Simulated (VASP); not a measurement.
# Rh in VASP: single point with PBE

Aim: the single point of Rh with PBE.

All numbers are computed with VASP 6.6.1; they aren't measurements. Logs are shortened: lines on timing, memory, paths and dates and some standing lists are left out, and cuts for length are marked.

### 1 The cell of the first run

The cell holds a slab with vacuum, 6 atoms: a = 2.708 Å, b = 2.708 Å, c = 19.267 Å, α = 90.00°, β = 90.00°, γ = 60.00°.

### 2 Single point, PBE (the distance across one plane changed)

INCAR reads:

```
ALGO     = Fast           # electronic algorithm
EDIFF    = 1E-6           # SCF threshold, eV
ENCUT    = 520            # plane-wave cutoff, eV
GGA      = PE             # functional
ISIF     = 2              # what is computed and relaxed
ISMEAR   = 0              # smearing method
KPAR     = 4            
LASPH    = T              # aspherical terms in the spheres
LCHARG   = F              # write CHGCAR
LREAL    = F              # projectors in reciprocal space
LWAVE    = F              # write WAVECAR
NBANDS   = 54             # bands
NELM     = 80             # most SCF steps
PREC     = Accurate       # precision mode
SIGMA    = 0.15           # smearing width, eV
```

KPOINTS reads:

```
k-points
0
Gamma
  25 25 5
```

POSCAR reads:

```
Rh
1.0
    1.9149654119     -1.9149654119      0.0000000000
    1.9149654119      0.0000000000     -1.9149654119
   11.1239632628     11.1239632628     11.1239632628
Rh
6
Direct
    0.6666666667      0.6666666667      0.0573711118
    0.0000000000      0.0000000000      0.6311969946
    0.3333333333      0.3333333333      0.1721362883
    0.6666666667      0.6666666667      0.4016666415
    0.0000000000      0.0000000000      0.2869014649
    0.3333333333      0.3333333333      0.5164318180
```

Potentials or basis: VASP PAW PBE potentials, release 64 (Rh_pv).

Started as:

```sh
cat potpaw_PBE.64/Rh_pv/POTCAR > POTCAR
mpirun -np 4 vasp_std > vasp.out
```

OUTCAR:

```text
EDIFF = 1E-6
   ENCUT = 520
   GGA = PE
   ISIF = 2
   ISMEAR = 0
   LASPH = T
   LREAL = F
   NELM = 80
   PREC = Accurate

 ion  position               nearest neighbor table
   1  0.667  0.667  0.057-   3 2.71   3 2.71   3 2.71
   2  0.000  0.000  0.631-   6 2.71   6 2.71   6 2.71
   3  0.333  0.333  0.172-   1 2.71   1 2.71   1 2.71   5 2.71   5 2.71   5 2.71
   4  0.667  0.667  0.402-   6 2.71   6 2.71   6 2.71   5 2.71   5 2.71   5 2.71
   5  0.000  0.000  0.287-   3 2.71   4 2.71   3 2.71   3 2.71   4 2.71   4 2.71
   6  0.333  0.333  0.516-   4 2.71   4 2.71   4 2.71   2 2.71   2 2.71   2 2.71

  LATTYP: Found a hexagonal cell.
 ALAT       =     2.7081700570
 C/A-ratio  =     7.1144976672

  Lattice vectors:

 A1 = (  -1.9149654119,   0.0000000000,   1.9149654119)
 A2 = (   1.9149654119,  -1.9149654119,   0.0000000000)
 A3 = (  11.1239632628,  11.1239632628,  11.1239632628)

Analysis of symmetry for initial positions (statically):
=====================================================================
 Subroutine PRICEL returns:
 Original cell was already a primitive cell.

 Routine SETGRP: Setting up the symmetry group for a
 hexagonal supercell.

 Subroutine GETGRP returns: Found 12 space group operations
 (whereof  6 operations were pure point group operations)
 out of a pool of 24 trial point group operations.

The static configuration has the point symmetry C_3v.
 The point group associated with its full space group is D_3d.

Analysis of symmetry for dynamics (positions and initial velocities):
=====================================================================
 Subroutine PRICEL returns:
 Original cell was already a primitive cell.

 Routine SETGRP: Setting up the symmetry group for a
 hexagonal supercell.

 Subroutine GETGRP returns: Found 12 space group operations
 (whereof  6 operations were pure point group operations)
 out of a pool of 24 trial point group operations.

The dynamic configuration has the point symmetry C_3v.
 The point group associated with its full space group is D_3d.

 Subroutine INISYM returns: Found 12 space group operations
 (whereof  6 operations are pure point group operations),
 and found     1 'primitive' translations

----------------------------------------------------------------------------------------

                                     Primitive cell

[... 94 lines left out ...]
   LSORBIT =      F    spin-orbit coupling
   LASPH  =      T    aspherical Exc in radial PAW
   ENCUT  =  520.0 eV  38.22 Ry    6.18 a.u.   5.04  5.04 35.82*2*pi/ulx,y,z
   NELM   =     80;   NELMIN=  2; NELMDL= -5     # of ELM steps
   EDIFF  = 0.1E-05   stopping-criterion for ELM
   LREAL  =      F    real-space projection
   EDIFFG = 0.1E-04   stopping-criterion for IOM
   NSW    =      0    number of steps for IOM
   IBRION =     -1    ionic relax: 0-MD 1-quasi-New 2-CG
   NFREE  =      0    steps in history (QN), initial steepest desc. (CG)
   ISIF   =      2    stress and relaxation
   ISYM   =      2    0-nonsym 1-usesym 2-fastsym
   POTIM  = 0.5000    time-step for ionic-motion
   TEBEG  =    0.0;   TEEND  =   0.0 temperature during run
   PSTRESS=    0.0 pullay stress
   NELECT =      90.0000    total number of electrons
   NUPDOWN=      -1.0000    fix difference up-down
   EMIN   =  10.00;   EMAX   =-10.00  energy-range for DOS
   EFERMI =   0.00;   METHOD = LEGACY
   ISMEAR =     0;   SIGMA  =   0.15  broadening in eV -4-tet -1-fermi 0-gaus
   EFERMI_NEDOS =   21; number of points for ismear=-14 and -15
   IALGO  =     68    algorithm
   IMIX   =      4    mixing-type and parameters
     AMIX     =   0.40;   BMIX     =  1.00
     AMIX_MAG =   1.60;   BMIX_MAG =  1.00
  volume/ion in A,a.u.               =      20.40       137.64
  Fermi-wavevector in a.u.,A,eV,Ry     =   1.477706  2.792460 29.709896  2.183616
  Thomas-Fermi vector in A             =   2.592077
   LORBIT       =      0    0 simple, 1 ext, 2 COOP (PROOUT), +10 PAW based schemes
   GGA     = PE    functional components
   LHFCALC =     F    Hartree Fock is set to
   AEXX    =    0.0000 exact exchange contribution
   IVDW    =     0    specifies the selected vdW correction
   LEPSILON=     F    determine dielectric tensor
   LRPA    =     F    only Hartree local field effects (RPA)
 non-spin polarized calculation
 RMM-DIIS sequential band-by-band and
 Gauss-broadening in eV      SIGMA  =   0.15
  energy-cutoff  :      520.00
  volume of cell :      122.38
 maximum number of plane-waves:      3337
   NGX = 11   NGY = 11   NGZ = 71

 number of electron      90.0000006 magnetization

 Free energy of the ion-electron system (eV)
  ---------------------------------------------------
  ext. energy  EPLUGINS =         0.00000000
  ---------------------------------------------------
  free energy    TOTEN  =       -41.98129921 eV

  energy without entropy =      -41.87622967  energy(sigma->0) =      -41.92876444

 E-fermi :   6.3325     XC(G=0): -10.4410

 val. band max:        6.3312232159   @ k =   0.1200   0.0400   0.4000
 cond. band min:       6.3327923225   @ k =   0.1200   0.0400   0.2000
 fundamental gap:      0.0015691066
 Fermi energy:         6.3324661849

 k-point     1 :       0.0000    0.0000    0.0000
  band No.  band energies     occupation
      1     -40.6570      2.00000
      2     -40.5123      2.00000
      3     -40.3111      2.00000
      4     -40.1183      2.00000
      5     -40.1071      2.00000
      6     -40.1071      2.00000
[... 1357 lines left out ...]
     53      10.6732      0.00000
     54      11.6481      0.00000

 [... further k-points ...]
[... 5 lines left out ...]
  --------------------------------------------------------------------------------------
  -------------------------------------------------------------------------------------
  Total       -2.3489880     -2.3489880     -2.3489880      0.2800242      0.2800242      0.2800242
  in kB      -30.7530870    -30.7530870    -30.7530870      3.6660931      3.6660931      3.6660931
  external PRESSURE =     -30.7530870 kB  Pullay stress =       0.0000000 kB

 VOLUME and BASIS-vectors are now :
 -----------------------------------------------------------------------------
  energy-cutoff  :      520.00
  volume of cell :      122.38
      direct lattice vectors                 reciprocal lattice vectors
     1.914965412 -1.914965412  0.000000000     0.174067548 -0.348135096  0.174067548
     1.914965412  0.000000000 -1.914965412     0.174067548  0.174067548 -0.348135096
    11.123963263 11.123963263 11.123963263     0.029965339  0.029965339  0.029965339

 POSITION                                       TOTAL-FORCE (eV/Angst)
 -----------------------------------------------------------------------------------
      3.19148     -0.63845     -0.63845         0.179092      0.179092      0.179092
      7.02141      7.02141      7.02141        -0.179092     -0.179092     -0.179092
      3.19148      1.27652      1.27652        -0.107213     -0.107213     -0.107213
      7.02141      3.19148      3.19148         0.118724      0.118724      0.118724
      3.19148      3.19148      3.19148        -0.118724     -0.118724     -0.118724
      7.02141      5.10645      5.10645         0.107213      0.107213      0.107213
 -----------------------------------------------------------------------------------
    total drift:                                0.000022      0.000022      0.000022

  FREE ENERGIE OF THE ION-ELECTRON SYSTEM (eV)
  ---------------------------------------------------
  free  energy   TOTEN  =       -41.9812992123 eV

  energy  without entropy=      -41.8762296741  energy(sigma->0) =      -41.92876444
```

stdout:

```text
POSCAR found type information on POSCAR Rh
 POSCAR found :  1 types and       6 ions
 scaLAPACK will be used
 LDA part: xc-table for (Slater+PW92), standard interpolation
 POSCAR, INCAR and KPOINTS ok, starting setup
 FFT: planning ... GRIDC
 FFT: planning ... GRID_SOFT
 FFT: planning ... GRID
 WAVECAR not read
 entering main loop
```

Run time: 25 min. Hardware: 4 MPI ranks of Oxide Virtual Turin-like, shared host; peak memory 1.2 GiB.

Results:

```
Free energy            : -41.9813 eV
Largest force          : 0.310 eV/Å
Band gap on the k mesh : zero (bands 45 and 46 overlap by 1.63 eV)
```

Forces in eV/Å, atoms in the order of the input:
```
Rh   0.179  0.179  0.179
Rh  -0.179 -0.179 -0.179
Rh  -0.107 -0.107 -0.107
Rh   0.119  0.119  0.119
Rh  -0.119 -0.119 -0.119
Rh   0.107  0.107  0.107
```

Caveat: the cell differs from its parent crystal (the distance across one plane changed); there is no dipole correction, which matters where the two faces differ.
